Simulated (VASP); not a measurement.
Wanted: the native input for a VASP 6.6.1 run.

| Property | Result |
| --- | --- |
| Task | single point |
| Functional | HSE06 |
| Potentials or basis | VASP PAW PBE potentials, release 64 (Sn_d, O) |
| Cutoff | 520 eV |
| k mesh | 6 × 6 × 1 |
| Occupations | gaussian, width 0.01 eV |
| Spin | no spin polarisation |
| Dipole correction | yes |
| Grid for exact exchange (PRECFOCK) | Normal |
| Further INCAR settings | ALGO = Normal; EDIFF = 1e-06; NBANDS = 20 |
| Screening parameter | 0.2079 1/Å |

SnO2, a slab with vacuum:

```xyz
3
Lattice="2.9396 0.0000 0.0000 -1.4698 2.5458 0.0000 0.0000 0.0000 28.8864" Properties=species:S:1:pos:R:3 pbc="T T T"
Sn    0.0000    1.6972    9.0000
O     1.4698    0.8486   10.2244
O     1.4698    0.8486    7.7756
```

This cell differs from its parent crystal: strain -4.0%.

These files were run (other wordings do the same):

POSCAR

```
SnO2
1.0
    2.9396146541      0.0000000000      0.0000000000
   -1.4698073271      2.5457809678      0.0000000000
    0.0000000000      0.0000000000     28.8864204808
Sn O
1 2
Direct
    0.3333333333      0.6666666667      0.3115650832
    0.6666666667      0.3333333333      0.3539509077
    0.6666666667      0.3333333333      0.2691792587
```

INCAR.step1

```
SYSTEM = SnO2
PREC = Accurate
ENCUT = 520
EDIFF = 1E-5
ISMEAR = 0
SIGMA = 0.01
LREAL = .False.
LASPH = .True.
NELM = 60
ALGO = Normal
ISIF = 2
LWAVE = .True.
LCHARG = .False.
LDIPOL = .True.
IDIPOL = 3
DIPOL = 0.5 0.5 0.312
NBANDS = 20
GGA = PE
```

INCAR.step2

```
SYSTEM = SnO2
PREC = Accurate
ENCUT = 520
EDIFF = 1E-6
ISMEAR = 0
SIGMA = 0.01
LREAL = .False.
LASPH = .True.
NELM = 60
ALGO = Normal
ISIF = 2
LWAVE = .False.
LCHARG = .False.
LDIPOL = .True.
IDIPOL = 3
DIPOL = 0.5 0.5 0.312
GGA = PE
LHFCALC = .True.
HFSCREEN = 0.2079
PRECFOCK = Normal
NBANDS = 20
ISTART = 1
```

KPOINTS

```
regular mesh
0
Gamma
  6 6 1
  0 0 0
```

Potentials or basis: VASP PAW PBE potentials, release 64 (Sn_d, O).

Command:

```console
$ cat potpaw_PBE.64/Sn_d/POTCAR potpaw_PBE.64/O/POTCAR > POTCAR
$ cp INCAR.step1 INCAR
$ mpirun -np 1 vasp_std > vasp.out
$ cp INCAR.step2 INCAR
$ mpirun -np 1 vasp_std > vasp.out
```

Results of the run:

The largest force is 0.264 eV/Å and the band gap on the k mesh is 2.57 eV, indirect (least direct gap 3.10 eV).

Caveat: the cell differs from its parent crystal (strain -4.0%); the PAW data sets were made with another functional, which shifts forces and pressure a little; spin-orbit coupling is left out, which moves the levels of the heavy elements.

It took 34 min on 1 thread of Intel(R) Xeon(R) Platinum 8488C (Sapphire Rapids), with other jobs on the host, peak memory 0.48 GiB.
